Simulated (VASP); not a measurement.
# TiO (P1) in VASP: notebook

The runs below take TiO through single point, with PBEsol.

All numbers are computed with VASP 6.6.1; they aren't measurements. Logs are shortened: lines on timing, memory, paths and dates and some standing lists are left out, and cuts for length are marked.

## (1) The cell of the first run

The typed cell holds 4 atoms: a = 2.852 Å, b = 2.887 Å, c = 5.637 Å, α = 90.56°, β = 88.99°, γ = 120.34°.

## (2) Single point, PBEsol

Contents of INCAR:

```
SYSTEM = TiO
ALGO = Normal
EDIFF = 1E-6
ENCUT = 520
GGA = PS
ISIF = 2
ISMEAR = 0
LASPH = .True.
LCHARG = .False.
LREAL = .False.
LWAVE = .False.
NBANDS = 26
NELM = 100
PREC = Accurate
SIGMA = 0.1
```

Contents of KPOINTS:

```
k-points
0
Gamma
  1 1 1
  0 0 0
```

Contents of POSCAR:

```
TiO
1.0
    2.8514707066     -0.0186689576      0.0252839089
   -1.4419031449      2.5007213170     -0.0140188111
    0.0493645122     -0.0031040501      5.6366670166
Ti O
2 2
Direct
    0.3630438548      0.6707408381      0.2568738809
    0.6864664936      0.3345497843      0.7217019283
    0.0198768609      0.0681682329     -0.0084931828
    0.0579966001      0.0243690062      0.4966656685
```

Potentials or basis: VASP PAW PBE potentials, release 64 (Ti_sv, O).

Command:

```
$ cat potpaw_PBE.64/Ti_sv/POTCAR potpaw_PBE.64/O/POTCAR > POTCAR
$ mpirun -np 1 vasp_gam > vasp.out
```

OUTCAR:

```text
SYSTEM = TiO
   EDIFF = 1E-6
   ENCUT = 520
   GGA = PS
   ISIF = 2
   ISMEAR = 0
   LASPH = .True.
   LREAL = .False.
   NELM = 100
   PREC = Accurate

 ion  position               nearest neighbor table
   1  0.363  0.671  0.257-   4 2.11   4 2.11   3 2.12   4 2.20   3 2.20   3 2.39
   2  0.686  0.335  0.722-   4 2.01   4 2.10   4 2.14   3 2.15   3 2.23   3 2.38
   3  0.020  0.068  0.992-   1 2.12   2 2.15   1 2.20   2 2.23   2 2.38   1 2.39
   4  0.058  0.024  0.497-   2 2.01   2 2.10   1 2.11   1 2.11   2 2.14   1 2.20

  LATTYP: Found a triclinic cell.
 ALAT       =     2.8516439113
 B/A-ratio  =     1.7457107203
 C/A-ratio  =     2.8243230662
 COS(alpha) =     0.0009793617
 COS(beta)  =     0.3583358527
 COS(gamma) =     0.8657753108

  Lattice vectors:

 A1 = (  -2.8514707066,   0.0186689576,  -0.0252839089)
 A2 = (  -4.2933738515,   2.5193902746,  -0.0393027200)
 A3 = (  -2.8684996356,  -4.9610006687,  -5.6591972122)

Analysis of symmetry for initial positions (statically):
=====================================================================
 Subroutine PRICEL returns:
 Original cell was already a primitive cell.

 Routine SETGRP: Setting up the symmetry group for a
 triclinic supercell.

 Subroutine GETGRP returns: Found  1 space group operations
 (whereof  1 operations were pure point group operations)
 out of a pool of  2 trial point group operations.

The static configuration has the point symmetry C_1 .

Analysis of symmetry for dynamics (positions and initial velocities):
=====================================================================
 Subroutine PRICEL returns:
 Original cell was already a primitive cell.

 Routine SETGRP: Setting up the symmetry group for a
 triclinic supercell.

 Subroutine GETGRP returns: Found  1 space group operations
 (whereof  1 operations were pure point group operations)
 out of a pool of  2 trial point group operations.

The dynamic configuration has the point symmetry C_1 .

 Subroutine INISYM returns: Found  1 space group operations
 (whereof  1 operations are pure point group operations),
 and found     1 'primitive' translations

----------------------------------------------------------------------------------------

                                     Primitive cell

  volume of cell :      40.0387

  direct lattice vectors                    reciprocal lattice vectors
     2.851470707 -0.018668958  0.025283909     0.352051468  0.202974422 -0.002971402
    -1.441903145  2.500721317 -0.014018811     0.002626263  0.401400023  0.000198046
     0.049364512 -0.003104050  5.636667017    -0.001572635  0.000087847  0.177423627

  length of vectors
     2.851643911  2.886674265  5.636884028     0.406383663  0.401408663  0.177430618

  position of ions in fractional coordinates (direct lattice)
     0.363043855  0.670740838  0.256873881
     0.686466494  0.334549784  0.721701928
     0.019876861  0.068168233  0.991506817
     0.057996600  0.024369006  0.496665669

  ion indices of the primitive-cell ions
   primitive index   ion index
                 1           1
                 2           2
                 3           3
                 4           4

----------------------------------------------------------------------------------------

 KPOINTS: k-points

Automatic generation of k-mesh.
 Grid dimensions read from file:
 generate k-points for:    1    1    1

 Generating k-lattice:

  Cartesian coordinates                     Fractional coordinates (reciprocal lattice)
     0.352051468  0.202974422 -0.002971402     1.000000000 -0.000000000  0.000000000
     0.002626263  0.401400023  0.000198046    -0.000000000  1.000000000 -0.000000000
    -0.001572635  0.000087847  0.177423627     0.000000000 -0.000000000  1.000000000

  Length of vectors
     0.406383663  0.401408663  0.177430618

  Shift w.r.t. Gamma in fractional coordinates (k-lattice)
     0.000000000  0.000000000  0.000000000

 Subroutine IBZKPT returns following result:
 ===========================================

 Found      1 irreducible k-points:

 Following reciprocal coordinates:
            Coordinates               Weight
  0.000000  0.000000  0.000000      1.000000
   k-points           NKPTS =      1   k-points in BZ     NKDIM =      1   number of bands    NBANDS=     26
   number of dos      NEDOS =    301   number of ions     NIONS =      4
   total plane-waves  NPLWV =  24192
   dimension x,y,z NGX =    24 NGY =   24 NGZ =   42
   dimension x,y,z NGXF=    48 NGYF=   48 NGZF=   84
   ions per type =               2   2
   NGX,Y,Z   is equivalent  to a cutoff of  13.99, 13.82, 12.39 a.u.
   NGXF,Y,Z  is equivalent  to a cutoff of  27.98, 27.64, 24.77 a.u.
 SYSTEM =  TiO
   PREC   = accura    normal or accurate (medium, high low for compatibility)
   ISTART =      0    job   : 0-new  1-cont  2-samecut
   ICHARG =      2    charge: 1-file 2-atom 10-const
   ISPIN  =      1    spin polarized calculation?
   LNONCOLLINEAR =      F non collinear calculations
   LSORBIT =      F    spin-orbit coupling
   LASPH  =      T    aspherical Exc in radial PAW
   ENCUT  =  520.0 eV  38.22 Ry    6.18 a.u.   5.30  5.37 10.48*2*pi/ulx,y,z
   NELM   =    100;   NELMIN=  2; NELMDL= -5     # of ELM steps
   EDIFF  = 0.1E-05   stopping-criterion for ELM
   LREAL  =      F    real-space projection
   EDIFFG = 0.1E-04   stopping-criterion for IOM
   NSW    =      0    number of steps for IOM
   IBRION =     -1    ionic relax: 0-MD 1-quasi-New 2-CG
   NFREE  =      0    steps in history (QN), initial steepest desc. (CG)
   ISIF   =      2    stress and relaxation
   ISYM   =      2    0-nonsym 1-usesym 2-fastsym
   POTIM  = 0.5000    time-step for ionic-motion
   TEBEG  =    0.0;   TEEND  =   0.0 temperature during run
   PSTRESS=    0.0 pullay stress
   NELECT =      36.0000    total number of electrons
   NUPDOWN=      -1.0000    fix difference up-down
   EMIN   =  10.00;   EMAX   =-10.00  energy-range for DOS
   EFERMI =   0.00;   METHOD = LEGACY
   ISMEAR =     0;   SIGMA  =   0.10  broadening in eV -4-tet -1-fermi 0-gaus
   EFERMI_NEDOS =   21; number of points for ismear=-14 and -15
   IALGO  =     38    algorithm
   IMIX   =      4    mixing-type and parameters
     AMIX     =   0.40;   BMIX     =  1.00
     AMIX_MAG =   1.60;   BMIX_MAG =  1.00
  volume/ion in A,a.u.               =      10.01        67.55
  Fermi-wavevector in a.u.,A,eV,Ry     =   1.580092  2.985940 33.969524  2.496690
  Thomas-Fermi vector in A             =   2.680372
   LORBIT       =      0    0 simple, 1 ext, 2 COOP (PROOUT), +10 PAW based schemes
   GGA     = PS    functional components
   LHFCALC =     F    Hartree Fock is set to
   AEXX    =    0.0000 exact exchange contribution
   IVDW    =     0    specifies the selected vdW correction
   LEPSILON=     F    determine dielectric tensor
   LRPA    =     F    only Hartree local field effects (RPA)
 non-spin polarized calculation
 Gauss-broadening in eV      SIGMA  =   0.10
  energy-cutoff  :      520.00
  volume of cell :       40.04
 maximum number of plane-waves:       542
 NGX is ok and might be reduce to    24
   NGX = 11   NGY = 11   NGZ = 21

 number of electron      36.0000004 magnetization

 Free energy of the ion-electron system (eV)
  ---------------------------------------------------
  ext. energy  EPLUGINS =         0.00000000
  ---------------------------------------------------
  free energy    TOTEN  =       -26.58761430 eV

  energy without entropy =      -26.52874057  energy(sigma->0) =      -26.55817744

 E-fermi :  11.2071     XC(G=0): -12.5175

 val. band max:       11.1264253192   @ k =   0.0000   0.0000   0.0000
 cond. band min:      11.2877427917   @ k =   0.0000   0.0000   0.0000
 fundamental gap:      0.1613174725
 Fermi energy:        11.2070836762

 k-point     1 :       0.0000    0.0000    0.0000
  band No.  band energies     occupation
      1     -46.0924      2.00000
      2     -45.8906      2.00000
      3     -22.9512      2.00000
      4     -22.4158      2.00000
      5     -22.2362      2.00000
      6     -22.0981      2.00000
[... 18 lines left out ...]
     25      13.5648      0.00000
     26      14.3126      0.00000

------------------------ aborting loop because EDIFF is reached ----------------------------------------

  FORCE on cell =-STRESS in cart. coord.  units (eV):
  Direction    XX          YY          ZZ          XY          YZ          ZX
  --------------------------------------------------------------------------------------
  -------------------------------------------------------------------------------------
  Total       10.5431480     23.2235970     -1.9846856     -2.9748159      0.5062319      1.3331326
  in kB      421.8914357    929.3084677    -79.4185820   -119.0393361     20.2572250     53.3462347
  external PRESSURE =     423.9271071 kB  Pullay stress =       0.0000000 kB

 VOLUME and BASIS-vectors are now :
 -----------------------------------------------------------------------------
  energy-cutoff  :      520.00
  volume of cell :       40.04
      direct lattice vectors                 reciprocal lattice vectors
     2.851470707 -0.018668958  0.025283909     0.352051468  0.202974422 -0.002971402
    -1.441903145  2.500721317 -0.014018811     0.002626263  0.401400023  0.000198046
     0.049364512 -0.003104050  5.636667017    -0.001572635  0.000087847  0.177423627

 POSITION                                       TOTAL-FORCE (eV/Angst)
 -----------------------------------------------------------------------------------
      0.08075      1.66976      1.44769         0.373820     -2.210413     -1.808086
      1.51068      0.82156      4.08066         0.535237     -1.942957      1.303824
      0.00733      0.16702      5.58834        -0.201648      1.166205      0.045000
      0.15476      0.05832      2.80066        -0.707410      2.987165      0.459262
 -----------------------------------------------------------------------------------
    total drift:                               -0.000121      0.000515      0.000092

  FREE ENERGIE OF THE ION-ELECTRON SYSTEM (eV)
  ---------------------------------------------------
  free  energy   TOTEN  =       -26.5876142988 eV

  energy  without entropy=      -26.5287405713  energy(sigma->0) =      -26.55817744
```

Run time: 7.4 s. Hardware: 1 thread of Intel Xeon 8259CL, shared host; peak memory 0.15 GiB.

What came out:

| Item | Value |
| --- | --- |
| Free energy | -26.5876 eV |
| Pressure | 42.4 GPa |
| Largest force | 3.104 eV/Å |

Forces in eV/Å, atoms in the order of the input:
```
Ti   0.374 -2.210 -1.808
Ti   0.535 -1.943  1.304
O   -0.202  1.166  0.045
O   -0.707  2.987  0.459
```

Levels at points of the mesh, in eV from the Fermi level:
```
           k point  band 15  band 16  band 17  band 18  band 19  band 20  band 21  band 22
(0.00, 0.00, 0.00)    -4.09    -4.01    -1.81    -0.08     0.08     0.32     0.84     0.96
```

Caveat: the k points lie up to 2.52 Å⁻¹ apart; the PAW data sets were made with another functional, which shifts forces and pressure a little.

## (3) Single point, PBEsol

Contents of INCAR:

```
  PREC = Accurate
  ENCUT = 520
  EDIFF = 1E-7
  ISMEAR = 0
  SIGMA = 0.1
  LREAL = False
  LASPH = True
  NELM = 60
  ALGO = Normal
  ISIF = 2
  LWAVE = False
  LCHARG = False
  GGA = PS
  NBANDS = 26
```

Contents of KPOINTS:

```
Automatic mesh
0
Gamma
  4 4 1
```

POSCAR is that of step 2.

Potentials or basis: VASP PAW PBE potentials, release 64 (Ti_sv, O).

Command:

```
$ cat potpaw_PBE.64/Ti_sv/POTCAR potpaw_PBE.64/O/POTCAR > POTCAR
$ mpirun -np 1 vasp_std > vasp.out
```

OUTCAR:

```text
PREC = Accurate
   ENCUT = 520
   EDIFF = 1E-7
   ISMEAR = 0
   LREAL = False
   LASPH = True
   NELM = 60
   ISIF = 2
   GGA = PS

 ion  position               nearest neighbor table
   1  0.363  0.671  0.257-   4 2.11   4 2.11   3 2.12   4 2.20   3 2.20   3 2.39
   2  0.686  0.335  0.722-   4 2.01   4 2.10   4 2.14   3 2.15   3 2.23   3 2.38
   3  0.020  0.068  0.992-   1 2.12   2 2.15   1 2.20   2 2.23   2 2.38   1 2.39
   4  0.058  0.024  0.497-   2 2.01   2 2.10   1 2.11   1 2.11   2 2.14   1 2.20

  LATTYP: Found a triclinic cell.
 ALAT       =     2.8516439113
 B/A-ratio  =     1.7457107203
 C/A-ratio  =     2.8243230662
 COS(alpha) =     0.0009793617
 COS(beta)  =     0.3583358527
 COS(gamma) =     0.8657753108

  Lattice vectors:

 A1 = (  -2.8514707066,   0.0186689576,  -0.0252839089)
 A2 = (  -4.2933738515,   2.5193902746,  -0.0393027200)
 A3 = (  -2.8684996356,  -4.9610006687,  -5.6591972122)

Analysis of symmetry for initial positions (statically):
=====================================================================
 Subroutine PRICEL returns:
 Original cell was already a primitive cell.

 Routine SETGRP: Setting up the symmetry group for a
 triclinic supercell.

 Subroutine GETGRP returns: Found  1 space group operations
 (whereof  1 operations were pure point group operations)
 out of a pool of  2 trial point group operations.

The static configuration has the point symmetry C_1 .

Analysis of symmetry for dynamics (positions and initial velocities):
=====================================================================
 Subroutine PRICEL returns:
 Original cell was already a primitive cell.

 Routine SETGRP: Setting up the symmetry group for a
 triclinic supercell.

 Subroutine GETGRP returns: Found  1 space group operations
 (whereof  1 operations were pure point group operations)
[... 107 lines left out ...]
   EFERMI_NEDOS =   21; number of points for ismear=-14 and -15
   IALGO  =     38    algorithm
   IMIX   =      4    mixing-type and parameters
     AMIX     =   0.40;   BMIX     =  1.00
     AMIX_MAG =   1.60;   BMIX_MAG =  1.00
  volume/ion in A,a.u.               =      10.01        67.55
  Fermi-wavevector in a.u.,A,eV,Ry     =   1.580092  2.985940 33.969524  2.496690
  Thomas-Fermi vector in A             =   2.680372
   LORBIT       =      0    0 simple, 1 ext, 2 COOP (PROOUT), +10 PAW based schemes
   GGA     = PS    functional components
   LHFCALC =     F    Hartree Fock is set to
   AEXX    =    0.0000 exact exchange contribution
   IVDW    =     0    specifies the selected vdW correction
   LEPSILON=     F    determine dielectric tensor
   LRPA    =     F    only Hartree local field effects (RPA)
 non-spin polarized calculation
 Gauss-broadening in eV      SIGMA  =   0.10
  energy-cutoff  :      520.00
  volume of cell :       40.04
 maximum number of plane-waves:      1086
 NGX is ok and might be reduce to    24
   NGX = 11   NGY = 11   NGZ = 21

 number of electron      36.0000003 magnetization

 Free energy of the ion-electron system (eV)
  ---------------------------------------------------
  ext. energy  EPLUGINS =         0.00000000
  ---------------------------------------------------
  free energy    TOTEN  =       -36.70669454 eV

  energy without entropy =      -36.69299699  energy(sigma->0) =      -36.69984577

 E-fermi :  10.8886     XC(G=0): -12.8836

 val. band max:       10.8356603929   @ k =   0.5000   0.5000  -0.0000
 cond. band min:      11.0891426766   @ k =   0.0000   0.0000   0.0000
 fundamental gap:      0.2534822837
 Fermi energy:        10.8885681138

 k-point     1 :       0.0000    0.0000    0.0000
  band No.  band energies     occupation
      1     -46.7103      2.00000
      2     -46.6569      2.00000
      3     -23.5767      2.00000
      4     -23.0903      2.00000
      5     -22.6961      2.00000
      6     -22.6765      2.00000
[... 279 lines left out ...]
     25      14.1799      0.00000
     26      14.4424      0.00000

------------------------ aborting loop because EDIFF is reached ----------------------------------------

  FORCE on cell =-STRESS in cart. coord.  units (eV):
  Direction    XX          YY          ZZ          XY          YZ          ZX
  --------------------------------------------------------------------------------------
  -------------------------------------------------------------------------------------
  Total       -1.5931523     -2.7230768     -1.9521355      0.3621672      0.2568956      0.0098369
  in kB      -63.7511042   -108.9658229    -78.1160664     14.4923719     10.2798567      0.3936304
  external PRESSURE =     -83.6109979 kB  Pullay stress =       0.0000000 kB

 VOLUME and BASIS-vectors are now :
 -----------------------------------------------------------------------------
  energy-cutoff  :      520.00
  volume of cell :       40.04
      direct lattice vectors                 reciprocal lattice vectors
     2.851470707 -0.018668958  0.025283909     0.352051468  0.202974422 -0.002971402
    -1.441903145  2.500721317 -0.014018811     0.002626263  0.401400023  0.000198046
     0.049364512 -0.003104050  5.636667017    -0.001572635  0.000087847  0.177423627

 POSITION                                       TOTAL-FORCE (eV/Angst)
 -----------------------------------------------------------------------------------
      0.08075      1.66976      1.44769         0.058928      0.399529     -1.797605
      1.51068      0.82156      4.08066         0.049721      0.520507      2.560641
      0.00733      0.16702      5.58834         0.496616     -0.599665     -0.136700
      0.15476      0.05832      2.80066        -0.605265     -0.320371     -0.626335
 -----------------------------------------------------------------------------------
    total drift:                               -0.000037      0.000231      0.000045

  FREE ENERGIE OF THE ION-ELECTRON SYSTEM (eV)
  ---------------------------------------------------
  free  energy   TOTEN  =       -36.7066945395 eV

  energy  without entropy=      -36.6929969923  energy(sigma->0) =      -36.69984577
```

stdout:

```text
POSCAR found type information on POSCAR TiO
 POSCAR found :  2 types and       4 ions
 scaLAPACK will be used
 -----------------------------------------------------------------------------
|                                                                             |
|                                                                             |
|     You enforced a specific xc type in the INCAR file but a different       |
|     I HOPE YOU KNOW WHAT YOU ARE DOING!                                     |
|                                                                             |
 -----------------------------------------------------------------------------

 LDA part: xc-table for (Slater+PW92), standard interpolation
 POSCAR, INCAR and KPOINTS ok, starting setup
 FFT: planning ... GRIDC
 FFT: planning ... GRID_SOFT
 FFT: planning ... GRID
 WAVECAR not read
 entering main loop
```

It took 20 s on 1 thread of Intel Xeon 8259CL, shared host; peak memory 0.16 GiB.

What came out:

- Free energy: -36.7067 eV
- Pressure: -8.4 GPa
- Largest force: 2.613 eV/Å
- Band gap on the k mesh: zero (bands 18 and 19 overlap by 0.05 eV)

Forces on the atoms (eV/Å):
```
Ti   0.059  0.400 -1.798
Ti   0.050  0.521  2.561
O    0.497 -0.600 -0.137
O   -0.605 -0.320 -0.626
```

Levels at points of the mesh, in eV from the Fermi level:
| k point | band 14 | band 15 | band 16 | band 17 | band 18 | band 19 | band 20 | band 21 | band 22 | band 23 |
| --- | --- | --- | --- | --- | --- | --- | --- | --- | --- | --- |
| (0.00, 0.00, 0.00) | -5.27 | -4.53 | -4.47 | -1.96 | -0.42 | -0.10 | 0.20 | 0.70 | 0.79 | 1.00 |
| (0.50, 0.00, 0.00) | -7.06 | -5.68 | -5.08 | -2.54 | -0.06 | 0.55 | 1.42 | 1.93 | 2.30 | 2.66 |
| (0.00, 0.50, 0.00) | -6.99 | -5.66 | -4.88 | -2.72 | -0.05 | 0.65 | 1.44 | 1.99 | 2.32 | 2.61 |
| (0.50, 0.50, 0.00) | -6.95 | -5.70 | -4.99 | -2.60 | -0.05 | 0.60 | 1.48 | 1.99 | 2.27 | 2.59 |

Caveat: the k points lie up to 1.11 Å⁻¹ apart; the PAW data sets were made with another functional, which shifts forces and pressure a little; semilocal functionals often make such compounds metallic where correlation or magnetic order opens a gap, which also shifts bond lengths.

(Part 1 of 2 ends here.)
